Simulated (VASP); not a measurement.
# Mn3Sb (Pm-3m) in VASP: single point with r2SCAN

Aim: the single point of Mn3Sb with r2SCAN.

Program: VASP 6.6.1. These are calculated values, not measurements. Logs are shortened: lines on timing, memory, paths and dates and some standing lists are left out, and cuts for length are marked.

## Step 1: The cell of the first run

The structure is cubic, space group Pm-3m (No. 221). The conventional cell has a = 4.002 Å, b = 4.002 Å, c = 4.002 Å, α = 90.00°, β = 90.00°, γ = 90.00°. Within 3.7 Å of Mn (site symmetry 4/mmm) lie 8 Mn at 2.83 Å and 4 Sb at 2.83 Å. Sb (site symmetry m-3m) has 12 Mn at 2.83 Å within 3.7 Å.

## Step 2: Single point, r2SCAN, collinear spin, ferromagnetic start

POSCAR

```
Mn3Sb
1.0
    4.0017000000      0.0000000000      0.0000000000
    0.0000000000      4.0017000000      0.0000000000
    0.0000000000      0.0000000000      4.0017000000
Mn Sb
3 1
Direct
    0.0000000000      0.5000000000      0.5000000000
    0.5000000000      0.0000000000      0.5000000000
    0.5000000000      0.5000000000      0.0000000000
    0.0000000000      0.0000000000      0.0000000000
```

INCAR.step1

```
PREC = Accurate
ENCUT = 550
ISMEAR = 0
SIGMA = 0.1
LREAL = F
LASPH = T
NELM = 200
ISPIN = 2
MAGMOM = 4 4 4 0
LMAXMIX = 4
NBANDS = 34
GGA = PE
ALGO = Normal
EDIFF = 1E-5
LWAVE = T
LCHARG = F
GGA_COMPAT = F
```

INCAR.step2

```
PREC = Accurate
ENCUT = 550
EDIFF = 1E-6
ISMEAR = 0
SIGMA = 0.1
LREAL = F
LASPH = T
NELM = 200
ALGO = Normal
ISIF = 2
LWAVE = F
LCHARG = T
ISPIN = 2
MAGMOM = 4 4 4 0
LORBIT = 11
LMAXMIX = 4
METAGGA = R2SCAN
LMIXTAU = T
LELF = T
LVHAR = T
NBANDS = 34
ISTART = 1
GGA_COMPAT = F
```

KPOINTS

```
regular mesh
0
Gamma
  4 4 4
```

Potentials or basis: VASP PAW PBE potentials, release 64 (Mn_pv, Sb).

Launch:

```
$ cat potpaw_PBE.64/Mn_pv/POTCAR potpaw_PBE.64/Sb/POTCAR > POTCAR
$ cp INCAR.step1 INCAR
$ mpirun -np 1 vasp_std > vasp.out
$ cp INCAR.step2 INCAR
$ mpirun -np 1 vasp_std > vasp.out
```

OUTCAR:

```text
PREC = Accurate
   ENCUT = 550
   EDIFF = 1E-6
   ISMEAR = 0
   LREAL = F
   LASPH = T
   NELM = 200
   ISIF = 2
   ISPIN = 2
   LORBIT = 11
   METAGGA = R2SCAN
   ISTART = 1

 ion  position               nearest neighbor table
   1  0.000  0.500  0.500-   2 2.83   3 2.83   4 2.83   3 2.83   4 2.83   2 2.83   4 2.83   4 2.83
                             2 2.83   3 2.83   3 2.83   2 2.83
   2  0.500  0.000  0.500-   1 2.83   3 2.83   4 2.83   3 2.83   4 2.83   1 2.83   3 2.83   3 2.83
                             1 2.83   4 2.83   4 2.83   1 2.83
   3  0.500  0.500  0.000-   1 2.83   2 2.83   4 2.83   1 2.83   2 2.83   2 2.83   4 2.83   2 2.83
                             1 2.83   4 2.83   1 2.83   4 2.83
   4  0.000  0.000  0.000-   1 2.83   2 2.83   3 2.83   1 2.83   2 2.83   1 2.83   3 2.83   1 2.83
                             2 2.83   3 2.83   2 2.83   3 2.83

  LATTYP: Found a simple cubic cell.
 ALAT       =     4.0017000000

  Lattice vectors:

 A1 = (   4.0017000000,   0.0000000000,   0.0000000000)
 A2 = (   0.0000000000,   4.0017000000,   0.0000000000)
 A3 = (   0.0000000000,   0.0000000000,   4.0017000000)

Analysis of symmetry for initial positions (statically):
=====================================================================
 Subroutine PRICEL returns:
 Original cell was already a primitive cell.

 Routine SETGRP: Setting up the symmetry group for a
 simple cubic supercell.

 Subroutine GETGRP returns: Found 48 space group operations
 (whereof 48 operations were pure point group operations)
 out of a pool of 48 trial point group operations.

The static configuration has the point symmetry O_h .

Analysis of symmetry for dynamics (positions and initial velocities):
=====================================================================
 Subroutine PRICEL returns:
 Original cell was already a primitive cell.

 Routine SETGRP: Setting up the symmetry group for a
 simple cubic supercell.

 Subroutine GETGRP returns: Found 48 space group operations
 (whereof 48 operations were pure point group operations)
 out of a pool of 48 trial point group operations.

The dynamic configuration has the point symmetry O_h .

Analysis of structural, dynamic, and magnetic symmetry:
=====================================================================
 Subroutine PRICEL returns:
 Original cell was already a primitive cell.

 Routine SETGRP: Setting up the symmetry group for a
[... 120 lines left out ...]
   METAGGA = R2SCAN    functional components
   LHFCALC =     F    Hartree Fock is set to
   AEXX    =    0.0000 exact exchange contribution
   IVDW    =     0    specifies the selected vdW correction
   LEPSILON=     F    determine dielectric tensor
   LRPA    =     F    only Hartree local field effects (RPA)
 spin polarized calculation
 Gauss-broadening in eV      SIGMA  =   0.10
  energy-cutoff  :      550.00
  volume of cell :       64.08
 maximum number of plane-waves:      1924
 NGX is ok and might be reduce to    32

 number of electron      44.0000042 magnetization       9.8160976

 number of electron      44.0000040 magnetization      10.9642272

 Free energy of the ion-electron system (eV)
  ---------------------------------------------------
  ext. energy  EPLUGINS =         0.00000000
  ---------------------------------------------------
  free energy    TOTEN  =       -70.13459590 eV

  energy without entropy =      -70.11317268  energy(sigma->0) =      -70.12388429

 E-fermi :   9.2411     XC(G=0): -12.8360

 val. band max:        9.1826974537   @ k =   0.2500   0.2500   0.0000
 cond. band min:       9.2452519457   @ k =   0.5000   0.2500   0.2500
 fundamental gap:      0.0625544920
 Fermi energy:         9.2411196271

 spin component 1

 k-point     1 :       0.0000    0.0000    0.0000
  band No.  band energies     occupation
      1     -42.7275      1.00000
      2     -42.7275      1.00000
      3     -42.7275      1.00000
      4     -42.6965      1.00000
      5     -42.6965      1.00000
      6     -42.6965      1.00000
[... 359 lines left out ...]
     33      21.9021      0.00000
     34      21.9021      0.00000
 Fermi energy:         9.2411196271

 spin component 2

 k-point     1 :       0.0000    0.0000    0.0000
  band No.  band energies     occupation
      1     -37.6228      1.00000
      2     -37.6228      1.00000
      3     -37.6228      1.00000
      4     -37.5597      1.00000
      5     -37.5597      1.00000
      6     -37.5597      1.00000
[... 359 lines left out ...]
     33      22.6949      0.00000
     34      22.6949      0.00000

------------------------ aborting loop because EDIFF is reached ----------------------------------------

  FORCE on cell =-STRESS in cart. coord.  units (eV):
  Direction    XX          YY          ZZ          XY          YZ          ZX
  --------------------------------------------------------------------------------------
  -------------------------------------------------------------------------------------
  Total        1.4406191      1.4406191      1.4406191     -0.0000000     -0.0000000      0.0000000
  in kB       36.0185464     36.0185464     36.0185464     -0.0000000     -0.0000000      0.0000000
  external PRESSURE =      36.0185464 kB  Pullay stress =       0.0000000 kB

 VOLUME and BASIS-vectors are now :
 -----------------------------------------------------------------------------
  energy-cutoff  :      550.00
  volume of cell :       64.08
      direct lattice vectors                 reciprocal lattice vectors
     4.001700000  0.000000000  0.000000000     0.249893795  0.000000000  0.000000000
     0.000000000  4.001700000  0.000000000     0.000000000  0.249893795  0.000000000
     0.000000000  0.000000000  4.001700000     0.000000000  0.000000000  0.249893795

 POSITION                                       TOTAL-FORCE (eV/Angst)
 -----------------------------------------------------------------------------------
      0.00000      2.00085      2.00085         0.000000      0.000000      0.000000
      2.00085      0.00000      2.00085         0.000000      0.000000      0.000000
      2.00085      2.00085      0.00000         0.000000      0.000000      0.000000
      0.00000      0.00000      0.00000         0.000000      0.000000      0.000000
 -----------------------------------------------------------------------------------
    total drift:                                0.000000     -0.000000     -0.000000

  FREE ENERGIE OF THE ION-ELECTRON SYSTEM (eV)
  ---------------------------------------------------
  free  energy   TOTEN  =       -70.1345958960 eV

  energy  without entropy=      -70.1131726828  energy(sigma->0) =      -70.12388429

 total charge

# of ion       s       p       d       tot
------------------------------------------
    1        0.308   6.228   5.045  11.580
    2        0.308   6.228   5.045  11.580
    3        0.308   6.228   5.045  11.580
    4        1.066   1.369   0.088   2.524
--------------------------------------------------
tot          1.990  20.052  15.223  37.264

 magnetization (x)

# of ion       s       p       d       tot
------------------------------------------
    1        0.001   0.009   3.615   3.624
    2        0.001   0.009   3.615   3.624
    3        0.001   0.009   3.615   3.624
    4        0.015  -0.129  -0.005  -0.118
--------------------------------------------------
tot          0.017  -0.101  10.839  10.755
```

Run time: 4.9 min. Hardware: 1 thread of Intel Xeon 8481C, shared host; peak memory 0.23 GiB.

What came out:

```
Free energy                                           : -70.1346 eV
Pressure                                              : 3.6 GPa
Net moment                                            : 10.96 μB per cell
Site moments                                          : Mn +3.62; Sb -0.12 μB
Valence electrons inside the program's atomic spheres : Mn 11.58; Sb 2.52
```

Caveat: the k points lie up to 0.39 Å⁻¹ apart; the PAW data sets were made with another functional, which shifts forces and pressure a little; spin-orbit coupling is left out, which moves the levels of the heavy elements; the run started ferromagnetic, and an antiferromagnetic order may lie lower in energy.
